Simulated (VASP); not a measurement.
# Ni (Fm-3m) in VASP: notebook

Runs on Ni. Level: r2SCAN. Tasks: single point.

Everything below comes from runs of VASP 6.6.1. Logs are shortened: lines on timing, memory, paths and dates and some standing lists are left out, and cuts for length are marked.

## (1) The cell of the first run

Symmetry: Fm-3m, No. 225, cubic system. Conventional cell: a = 3.524 Å, b = 3.524 Å, c = 3.524 Å, α = 90.00°, β = 90.00°, γ = 90.00°. Ni (site symmetry m-3m) has 12 Ni at 2.49 Å within 3.3 Å.

## (2) Single point, r2SCAN, collinear spin, antiferromagnetic start

Contents of POSCAR:

```
Ni
1.0
    0.0000000000     -1.7619400000     -1.7619400000
   -3.5238800000     -1.7619400000     -1.7619400000
    0.0000000000      1.7619400000     -1.7619400000
Ni
2
Direct
    0.0000000000      0.0000000000      0.0000000000
    0.0000000000      0.5000000000      0.5000000000
```

Contents of INCAR.step1:

```
SYSTEM = Ni
PREC     = Accurate       ! precision mode
ENCUT    = 520            ! plane-wave cutoff, eV
ISMEAR   = 0              ! smearing method
SIGMA    = 0.1            ! smearing width, eV
LREAL    = .False.        ! projectors in reciprocal space
LASPH    = .True.         ! aspherical terms in the spheres
NELM     = 150            ! most SCF steps
ISPIN    = 2              ! spin polarisation
MAGMOM   = 2 -2           ! initial moments
LMAXMIX  = 4              ! l up to which the mixer works
ISYM     = 0            
NBANDS   = 21             ! bands
GGA      = PE             ! functional
ALGO     = Normal         ! electronic algorithm
EDIFF    = 1E-4           ! SCF threshold, eV
LWAVE    = .True.         ! write WAVECAR
LCHARG   = .False.        ! write CHGCAR
```

Contents of INCAR.step2:

```
SYSTEM = Ni
PREC     = Accurate       ! precision mode
ENCUT    = 520            ! plane-wave cutoff, eV
EDIFF    = 1E-7           ! SCF threshold, eV
ISMEAR   = 0              ! smearing method
SIGMA    = 0.1            ! smearing width, eV
LREAL    = .False.        ! projectors in reciprocal space
LASPH    = .True.         ! aspherical terms in the spheres
NELM     = 150            ! most SCF steps
ALGO     = Normal         ! electronic algorithm
ISIF     = 2              ! what is computed and relaxed
LWAVE    = .False.        ! write WAVECAR
LCHARG   = .False.        ! write CHGCAR
ISPIN    = 2              ! spin polarisation
MAGMOM   = 2 -2           ! initial moments
LORBIT   = 11             ! projections on sites
LMAXMIX  = 4              ! l up to which the mixer works
METAGGA  = R2SCAN         ! meta-GGA
LMIXTAU  = .True.       
ISYM     = 0            
NBANDS   = 21             ! bands
ISTART   = 1
```

Contents of KPOINTS:

```
regular mesh
0
Gamma
  12 7 10
  0 0 0
```

Potentials or basis: VASP PAW PBE potentials, release 64 (Ni).

On the command line:

```console
$ cat potpaw_PBE.64/Ni/POTCAR > POTCAR
$ cp INCAR.step1 INCAR
$ mpirun -np 1 vasp_std > vasp.out
$ cp INCAR.step2 INCAR
$ mpirun -np 1 vasp_std > vasp.out
```

OUTCAR:

```text
SYSTEM = Ni
   PREC = Accurate
   ENCUT = 520
   EDIFF = 1E-7
   ISMEAR = 0
   LREAL = .False.
   LASPH = .True.
   NELM = 150
   ISIF = 2
   ISPIN = 2
   LORBIT = 11
   METAGGA = R2SCAN
   ISYM = 0
   ISTART = 1

 ion  position               nearest neighbor table
   1  0.000  0.000  0.000-   2 2.49   2 2.49   2 2.49   2 2.49   2 2.49   2 2.49   2 2.49   2 2.49

   2  0.000  0.500  0.500-   1 2.49   1 2.49   1 2.49   1 2.49   1 2.49   1 2.49   1 2.49   1 2.49

IMPORTANT INFORMATION: All symmetrisations will be switched off!
NOSYMM: (Re-)initialisation of all symmetry stuff for point group C_1.

----------------------------------------------------------------------------------------

                                     Primitive cell

  volume of cell :      21.8793

  direct lattice vectors                    reciprocal lattice vectors
     0.000000000 -1.761940000 -1.761940000     0.283778108 -0.283778108 -0.283778108
    -3.523880000 -1.761940000 -1.761940000    -0.283778108  0.000000000  0.000000000
     0.000000000  1.761940000 -1.761940000     0.000000000  0.283778108 -0.283778108

  length of vectors
     2.491759444  4.315853957  2.491759444     0.491518102  0.283778108  0.401322849

  position of ions in fractional coordinates (direct lattice)
     0.000000000  0.000000000  0.000000000
     0.000000000  0.500000000  0.500000000

  ion indices of the primitive-cell ions
   primitive index   ion index
                 1           1
                 2           2

----------------------------------------------------------------------------------------

 KPOINTS: regular mesh

Automatic generation of k-mesh.
 Grid dimensions read from file:
 generate k-points for:   12    7   10

 Generating k-lattice:

  Cartesian coordinates                     Fractional coordinates (reciprocal lattice)
     0.023648176 -0.023648176 -0.023648176     0.083333333  0.000000000  0.000000000
    -0.040539730  0.000000000  0.000000000     0.000000000  0.142857143  0.000000000
     0.000000000  0.028377811 -0.028377811     0.000000000  0.000000000  0.100000000

  Length of vectors
     0.040959842  0.040539730  0.040132285

  Shift w.r.t. Gamma in fractional coordinates (k-lattice)
     0.000000000  0.000000000  0.000000000

 -----------------------------------------------------------------------------
|                                                                             |
|           W    W    AA    RRRRR   N    N  II  N    N   GGGG   !!!           |
|           W    W   A  A   R    R  NN   N  II  NN   N  G    G  !!!           |
|           W    W  A    A  R    R  N N  N  II  N N  N  G       !!!           |
|           W WW W  AAAAAA  RRRRR   N  N N  II  N  N N  G  GGG   !            |
|           WW  WW  A    A  R   R   N   NN  II  N   NN  G    G                |
|           W    W  A    A  R    R  N    N  II  N    N   GGGG   !!!           |
|                                                                             |
|     Your reciprocal lattice and k-lattice belong to different lattice       |
|     classes:                                                                |
|                                                                             |
|        The reciprocal lattice is simple tetragonal,                         |
|        whereas your k-lattice is simple monoclinic.                         |
|                                                                             |
|     Results are often still useful ...                                      |
|                                                                             |
 -----------------------------------------------------------------------------

 WARNING: IBZKPT: internal override: KBLOWUP is changed to .FALSE.
      ... skipping the blow-up phase ...

 Subroutine IBZKPT returns following result:
 ===========================================

 Found    422 irreducible k-points:

 Following reciprocal coordinates:
            Coordinates               Weight
  0.000000  0.000000  0.000000      1.000000
  0.083333  0.000000  0.000000      2.000000
  0.166667  0.000000  0.000000      2.000000
  0.250000  0.000000  0.000000      2.000000
  0.333333  0.000000  0.000000      2.000000
  0.416667  0.000000  0.000000      2.000000
[... 16 lines left out ...]
  0.250000  0.285714  0.000000      2.000000
  0.333333  0.285714  0.000000      2.000000
 [... further k-points ...]
   k-points           NKPTS =    422   k-points in BZ     NKDIM =    422   number of bands    NBANDS=     21
   number of dos      NEDOS =    301   number of ions     NIONS =      2
   total plane-waves  NPLWV =  12800
   dimension x,y,z NGX =    20 NGY =   32 NGZ =   20
   dimension x,y,z NGXF=    40 NGYF=   64 NGZF=   40
   ions per type =               2
   NGX,Y,Z   is equivalent  to a cutoff of  13.34, 12.33, 13.34 a.u.
   NGXF,Y,Z  is equivalent  to a cutoff of  26.69, 24.65, 26.69 a.u.
 SYSTEM =  Ni
   PREC   = accura    normal or accurate (medium, high low for compatibility)
   ISTART =      1    job   : 0-new  1-cont  2-samecut
   ICHARG =      0    charge: 1-file 2-atom 10-const
   ISPIN  =      2    spin polarized calculation?
   LNONCOLLINEAR =      F non collinear calculations
   LSORBIT =      F    spin-orbit coupling
   LASPH  =      T    aspherical Exc in radial PAW
   ENCUT  =  520.0 eV  38.22 Ry    6.18 a.u.   4.63  8.02  4.63*2*pi/ulx,y,z
   NELM   =    150;   NELMIN=  2; NELMDL=  0     # of ELM steps
   EDIFF  = 0.1E-06   stopping-criterion for ELM
   LREAL  =      F    real-space projection
   EDIFFG = 0.1E-05   stopping-criterion for IOM
   NSW    =      0    number of steps for IOM
   IBRION =     -1    ionic relax: 0-MD 1-quasi-New 2-CG
   NFREE  =      0    steps in history (QN), initial steepest desc. (CG)
   ISIF   =      2    stress and relaxation
   ISYM   =      0    0-nonsym 1-usesym 2-fastsym
   POTIM  = 0.5000    time-step for ionic-motion
   TEBEG  =    0.0;   TEEND  =   0.0 temperature during run
   PSTRESS=    0.0 pullay stress
   NELECT =      20.0000    total number of electrons
   NUPDOWN=      -1.0000    fix difference up-down
   EMIN   =  10.00;   EMAX   =-10.00  energy-range for DOS
   EFERMI =   0.00;   METHOD = LEGACY
   ISMEAR =     0;   SIGMA  =   0.10  broadening in eV -4-tet -1-fermi 0-gaus
   EFERMI_NEDOS =   21; number of points for ismear=-14 and -15
   IALGO  =     38    algorithm
   IMIX   =      4    mixing-type and parameters
     AMIX     =   0.40;   BMIX     =  1.00
     AMIX_MAG =   1.60;   BMIX_MAG =  1.00
  volume/ion in A,a.u.               =      10.94        73.82
  Fermi-wavevector in a.u.,A,eV,Ry     =   1.588816  3.002428 34.345698  2.524338
  Thomas-Fermi vector in A             =   2.687762
   LORBIT       =     11    0 simple, 1 ext, 2 COOP (PROOUT), +10 PAW based schemes
   METAGGA = R2SCAN    functional components
   LHFCALC =     F    Hartree Fock is set to
   AEXX    =    0.0000 exact exchange contribution
   IVDW    =     0    specifies the selected vdW correction
   LEPSILON=     F    determine dielectric tensor
   LRPA    =     F    only Hartree local field effects (RPA)
 spin polarized calculation
 Gauss-broadening in eV      SIGMA  =   0.10
  energy-cutoff  :      520.00
  volume of cell :       21.88
 maximum number of plane-waves:       605
   NGX =  9   NGY = 15   NGZ =  9

 number of electron      19.9999990 magnetization      -0.0000424

 number of electron      19.9999990 magnetization       0.0000056

 Free energy of the ion-electron system (eV)
  ---------------------------------------------------
  ext. energy  EPLUGINS =         0.00000000
  ---------------------------------------------------
  free energy    TOTEN  =       -23.66176575 eV

  energy without entropy =      -23.63929205  energy(sigma->0) =      -23.65052890

 E-fermi :   8.9396     XC(G=0): -14.3165

 val. band max:        8.9386485613   @ k =   0.0000   0.4286   0.4000
 cond. band min:       8.9403355992   @ k =   0.1667   0.0000   0.0000
 fundamental gap:      0.0016870380
 Fermi energy:         8.9396001112

 spin component 1

 k-point     1 :       0.0000    0.0000    0.0000
  band No.  band energies     occupation
      1      -0.2231      1.00000
      2       4.5021      1.00000
      3       5.0652      1.00000
      4       7.0210      1.00000
      5       7.0345      1.00000
      6       7.1203      1.00000
[... 13 lines left out ...]
     20      37.8760      0.00000
     21      37.9017      0.00000
[... 529 lines left out ...]
 k-point    24 :       0.3333    0.2857    0.0000
  band No.  band energies     occupation
      1       2.5480      1.00000
      2       5.5433      1.00000
      3       5.7635      1.00000
      4       6.3958      1.00000
      5       6.8591      1.00000
      6       7.2242      1.00000
[... 13 lines left out ...]
     20      38.1030      0.00000
     21      38.9441      0.00000

 [... further k-points ...]

 spin component 2

 k-point     1 :       0.0000    0.0000    0.0000
  band No.  band energies     occupation
      1      -0.2231      1.00000
      2       4.5021      1.00000
      3       5.0652      1.00000
      4       7.0210      1.00000
      5       7.0345      1.00000
      6       7.1203      1.00000
[... 13 lines left out ...]
     20      37.8760      0.00000
     21      37.9017      0.00000
[... 529 lines left out ...]
 k-point    24 :       0.3333    0.2857    0.0000
  band No.  band energies     occupation
      1       2.5480      1.00000
      2       5.5433      1.00000
      3       5.7635      1.00000
      4       6.3958      1.00000
      5       6.8591      1.00000
      6       7.2242      1.00000
[... 13 lines left out ...]
     20      38.1030      0.00000
     21      38.9441      0.00000

 [... further k-points ...]

------------------------ aborting loop because EDIFF is reached ----------------------------------------

  FORCE on cell =-STRESS in cart. coord.  units (eV):
  Direction    XX          YY          ZZ          XY          YZ          ZX
  --------------------------------------------------------------------------------------
  -------------------------------------------------------------------------------------
  Total       -1.1247095     -1.3070293     -1.3070152     -0.0127410      0.0684263     -0.0127412
  in kB      -82.3602414    -95.7111610    -95.7101250     -0.9330001      5.0107246     -0.9330104
  external PRESSURE =     -91.2605091 kB  Pullay stress =       0.0000000 kB

 VOLUME and BASIS-vectors are now :
 -----------------------------------------------------------------------------
  energy-cutoff  :      520.00
  volume of cell :       21.88
      direct lattice vectors                 reciprocal lattice vectors
     0.000000000 -1.761940000 -1.761940000     0.283778108 -0.283778108 -0.283778108
    -3.523880000 -1.761940000 -1.761940000    -0.283778108  0.000000000  0.000000000
     0.000000000  1.761940000 -1.761940000     0.000000000  0.283778108 -0.283778108

 POSITION                                       TOTAL-FORCE (eV/Angst)
 -----------------------------------------------------------------------------------
      0.00000      0.00000      0.00000         0.000000      0.000000     -0.000000
     -1.76194      0.00000     -1.76194        -0.000000     -0.000000      0.000000
 -----------------------------------------------------------------------------------
    total drift:                               -0.000000      0.000000      0.000000

  FREE ENERGIE OF THE ION-ELECTRON SYSTEM (eV)
  ---------------------------------------------------
  free  energy   TOTEN  =       -23.6617657521 eV

  energy  without entropy=      -23.6392920452  energy(sigma->0) =      -23.65052890

 total charge

# of ion       s       p       d       tot
------------------------------------------
    1        0.504   0.500   8.338   9.342
    2        0.504   0.500   8.338   9.342
--------------------------------------------------
tot          1.008   1.000  16.676  18.684

 magnetization (x)

# of ion       s       p       d       tot
------------------------------------------
    1       -0.001   0.004   0.287   0.290
    2        0.001  -0.004  -0.287  -0.290
--------------------------------------------------
tot         -0.000  -0.000   0.000   0.000
```

Run time: 66 min. Hardware: 1 thread of Intel Xeon 8259CL, shared host; peak memory 0.37 GiB.

What came out:

```yaml
Free_energy: -23.6618 eV
Pressure: -9.1 GPa
Band_gap_on_the_k_mesh: zero (filled and empty bands overlap)
Net_moment: 0.00 μB per cell
Site_moments: Ni +0.29, -0.29 μB
Valence_electrons_inside_the_program's_atomic_spheres: Ni 9.34
```

Levels at points of the mesh, in eV from the Fermi level:
Spin up:
```tsv
k point	band 6	band 7	band 8	band 9	band 10	band 11	band 12	band 13	band 14	band 15
(0.00, 0.00, 0.00)	-1.82	-0.91	-0.83	-0.18	0.13	0.18	2.69	9.81	15.69	15.69
(0.50, 0.00, 0.00)	-1.71	-0.28	-0.18	-0.17	-0.13	-0.07	0.16	6.25	6.32	23.15
(0.00, 0.00, 0.50)	-2.16	-1.41	-1.31	-1.00	-0.60	1.13	1.78	12.15	12.17	13.61
(0.50, 0.00, 0.50)	-2.49	-1.16	-0.68	-0.34	0.64	8.22	8.24	8.27	8.28	10.46
```
Spin down:
```
           k point  band 8  band 9  band 10  band 11  band 12  band 13
(0.00, 0.00, 0.00)   -0.83   -0.18     0.13     0.18     2.69     9.81
(0.50, 0.00, 0.00)   -0.18   -0.17    -0.13    -0.07     0.16     6.25
(0.00, 0.00, 0.50)   -1.31   -1.00    -0.60     1.13     1.78    12.15
(0.50, 0.00, 0.50)   -0.68   -0.34     0.64     8.22     8.24     8.27
```

Caveat: the cell stands under tension; the PAW data sets were made with another functional, which shifts forces and pressure a little.

## (3) Single point, r2SCAN, collinear spin

POSCAR is that of step 2.

Contents of INCAR.step1:

```
PREC = Accurate ; ENCUT = 520
ISMEAR = 0 ; SIGMA = 0.1
LREAL = F ; LASPH = T
NELM = 150 ; ISPIN = 2
MAGMOM = 0.06 0.06 ; LMAXMIX = 4
NBANDS = 21 ; ISYM = 0
GGA = PE ; ALGO = Normal
EDIFF = 1E-4 ; LWAVE = T
LCHARG = F
```

Contents of INCAR.step2:

```
PREC = Accurate ; ENCUT = 520
EDIFF = 1E-6 ; ISMEAR = 0
SIGMA = 0.1 ; LREAL = F
LASPH = T ; NELM = 150
ALGO = Normal ; ISIF = 2
LWAVE = F ; LCHARG = F
ISPIN = 2 ; MAGMOM = 0.06 0.06
LORBIT = 11 ; LMAXMIX = 4
METAGGA = R2SCAN ; LMIXTAU = T
NBANDS = 21 ; ISYM = 0
ISTART = 1
```

Contents of KPOINTS:

```
Automatic mesh
0
Gamma
  12 7 10
```

Potentials or basis: VASP PAW PBE potentials, release 64 (Ni).

On the command line:

```console
$ cat potpaw_PBE.64/Ni/POTCAR > POTCAR
$ cp INCAR.step1 INCAR
$ mpirun -np 1 vasp_std > vasp.out
$ cp INCAR.step2 INCAR
$ mpirun -np 1 vasp_std > vasp.out
```

Run time: 9.2 min. Hardware: 1 thread of Intel Xeon 6975P-C (Granite Rapids), shared host; peak memory 0.36 GiB.

It converged, with:

```
Free energy                                           : -23.8792 eV
Pressure                                              : -7.4 GPa
Net moment                                            : 1.49 μB per cell
Site moments                                          : Ni +0.77 μB
Valence electrons inside the program's atomic spheres : Ni 9.34
```

Stress tensor (GPa, compression positive):
```
-7.20 -0.01 -0.01
-0.01 -7.54  0.18
-0.01  0.18 -7.54
```

Levels at points of the mesh, in eV from the Fermi level:
Spin up:
| k point | band 9 | band 10 | band 11 | band 12 | band 13 | band 14 |
| --- | --- | --- | --- | --- | --- | --- |
| (0.00, 0.00, 0.00) | -1.03 | -1.03 | -0.98 | 2.46 | 9.27 | 15.33 |
| (0.50, 0.00, 0.00) | -1.10 | -1.09 | -0.41 | -0.41 | 5.57 | 5.57 |
| (0.00, 0.00, 0.50) | -1.94 | -1.94 | 0.60 | 0.60 | 11.68 | 11.68 |
| (0.50, 0.00, 0.50) | -1.04 | -1.04 | 7.79 | 7.79 | 7.80 | 7.80 |
Spin down:
| k point | band 7 | band 8 | band 9 | band 10 | band 11 | band 12 | band 13 | band 14 |
| --- | --- | --- | --- | --- | --- | --- | --- | --- |
| (0.00, 0.00, 0.00) | -0.92 | -0.91 | -0.18 | 0.53 | 0.55 | 2.20 | 9.62 | 15.39 |
| (0.50, 0.00, 0.00) | -0.63 | -0.63 | 0.16 | 0.16 | 0.16 | 0.17 | 6.28 | 6.29 |
| (0.00, 0.00, 0.50) | -1.39 | -1.39 | -0.45 | -0.45 | 1.54 | 1.54 | 11.93 | 11.93 |
| (0.50, 0.00, 0.50) | -1.00 | -1.00 | 0.55 | 0.55 | 8.02 | 8.02 | 8.03 | 8.03 |

Caveat: the cell stands under tension; the PAW data sets were made with another functional, which shifts forces and pressure a little.
